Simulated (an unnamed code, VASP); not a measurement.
# One calculation of As, two programs

```
As
1.0
     0.00000    2.91252    2.91252
     2.91252    0.00000    2.91252
     2.91252    2.91252    0.00000
As
2
Direct
  0.12500 0.12500 0.12500
  0.87500 0.87500 0.87500
```

Alike in both runs: task relaxation of cell and atoms; functional RPBE; k mesh 9 × 9 × 9; occupations fermi-dirac, width 0.1 eV; no spin polarisation.

|  | VASP | unnamed code |
| --- | --- | --- |
| version | VASP 6.6.1 | unnamed code |
| potentials or method | VASP PAW PBE potentials, release 64 (As), cutoff 600 eV | plane waves (420 eV) with PAW, scalar-relativistic |
| valence electrons in the cell | 10 | 30 |

```csv
,VASP,unnamed code,unnamed code less VASP
relaxed volume (Å³/atom),29.59,29.55,-0.040
relaxed cell length with the largest relative difference (Å),4.374,4.372,-0.0020
```

VASP's potentials were made for PBE, not for RPBE. VASP's potentials hold 10 valence electrons a cell and the unnamed code's 30, so a difference there can come from the potentials and not from the codes.

Noted on VASP's run: the volume moved by over 15 %.
